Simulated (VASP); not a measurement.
A run of VASP 6.6.1 is set up as follows.

INCAR

```
SYSTEM = Cr2Si6Mo
PREC = Accurate
ENCUT = 500
EDIFF = 1E-7
ISMEAR = 0
SIGMA = 0.1
LREAL = .FALSE.
LASPH = .TRUE.
NELM = 120
ALGO = Normal
ISIF = 3
LWAVE = .FALSE.
LCHARG = .FALSE.
GGA = PE
IBRION = 2
NSW = 90
EDIFFG = -0.04
GGA_COMPAT = .FALSE.
NELMIN = 4
```

The input KPOINTS:

```
Automatic mesh
0
G
  6 6 6
  0 0 0
```

Contents of POSCAR:

```
Cr2Si6Mo
1.0
    0.0000000000      3.8314328448      6.6429377062
    2.2184879928      0.0000000000      6.6429377062
    2.2184879928      3.8314328448      0.0000000000
Cr Si Mo
2 6 1
Direct
    0.8324162304      0.8324162304      0.1675837696
    0.1675837696      0.1675837696      0.8324162304
    0.1665480490      0.4947944356      0.5052055644
    0.5052055644      0.8334519510      0.1665480490
    0.8364105760      0.1635894240      0.8364105760
    0.4947944356      0.1665480490      0.8334519510
    0.8334519510      0.5052055644      0.4947944356
    0.1635894240      0.8364105760      0.1635894240
    0.5000000000      0.5000000000      0.5000000000
```

Potentials or basis: VASP PAW PBE potentials, release 64 (Cr_pv, Si, Mo_sv).

The run is started by

```console
$ cat potpaw_PBE.64/Cr_pv/POTCAR potpaw_PBE.64/Si/POTCAR potpaw_PBE.64/Mo_sv/POTCAR > POTCAR
$ mpirun -np 1 vasp_std > vasp.out
```

Task: Predict the space group after relaxing (to 0.1 Å).

Result: Fmmm (No. 69).

Task: What does it give for the relaxed volume?

Result: 12.52 Å³/atom.

Task: Predict the band gap on the k mesh.

Result: Zero (bands 31 and 32 overlap by 0.54 eV).

Task: What does it give for the relaxed cell?

Result: a = 7.666 Å, b = 7.001 Å, c = 4.425 Å, α = 80.88°, β = 64.38°, γ = 34.74°.

Forces in eV/Å, atoms in the order of the input:
```
Cr   0.000  0.000 -0.004
Cr   0.000  0.000  0.004
Si   0.000  0.006 -0.004
Si   0.000  0.006  0.004
Si   0.000 -0.012  0.000
Si   0.000 -0.006 -0.004
Si   0.000 -0.006  0.004
Si   0.000  0.012  0.000
Mo   0.000  0.000  0.000
```

Caveat: the run has no spin polarisation. Spin polarisation is off, so any magnetic state and its effect on volume and gap are missing.

The PBE cell relaxation behind this (9 atoms in its input) needed 13 min (wall time) on one MPI rank of virtual AMD Turin. The host was shared, so the time is rough.
